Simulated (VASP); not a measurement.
A run of VASP 6.6.1 is set up as follows.

File INCAR:

```
SYSTEM = B3C4
ALGO = Normal
EDIFF = 1E-6
ENCUT = 600
GGA = PE
GGA_COMPAT = .False.
ISIF = 2
ISMEAR = 0
LASPH = .True.
LCHARG = .False.
LREAL = .False.
LWAVE = .False.
NBANDS = 22
NELM = 120
PREC = Accurate
SIGMA = 0.2
```

File KPOINTS:

```
k-points
0
Gamma
  4 4 4
  0 0 0
```

File POSCAR:

```
B3C4
1.0
    2.2070039865      1.2742143457      5.0622160228
   -2.2070039865      1.2742143457      5.0622160228
    0.0000000000     -2.5484286914      5.0622160228
B C
3 4
Direct
    0.1086681322      0.1086681322      0.1086681322
    0.8913318678      0.8913318678      0.8913318678
    0.0000000000      0.0000000000      0.0000000000
    0.0000000000      0.0000000000      0.5000000000
    0.5000000000      0.0000000000      0.0000000000
    0.0000000000      0.5000000000      0.0000000000
    0.5000000000      0.5000000000      0.5000000000
```

Potentials or basis: VASP PAW PBE potentials, release 64 (B, C).

Launch:

```console
$ cat potpaw_PBE.64/B/POTCAR potpaw_PBE.64/C/POTCAR > POTCAR
$ mpirun -np 1 vasp_std > vasp.out
```

Estimate the largest force.

0.095 eV/Å.

Predict the pressure.

-0.1 GPa.

Predict the band gap on the k mesh.

zero (an odd number of electrons rules out a gap without spin polarisation).

Forces on the atoms (eV/Å):
```
B    0.000  0.000 -0.095
B    0.000  0.000  0.095
B    0.000  0.000  0.000
C    0.000  0.000  0.000
C    0.000  0.000  0.000
C    0.000  0.000  0.000
C    0.000  0.000  0.000
```

Caveat: the k points lie up to 0.42 Å⁻¹ apart, too coarse for converged energies and pressures of a metal; an odd number of electrons without spin polarisation forces a metal; a magnetic or distorted state may lie lower.

The PBE single point behind this (7 atoms in its input) took 66 s (wall time) on one MPI rank of Intel Xeon 8481C. The host was shared, so the time is rough.
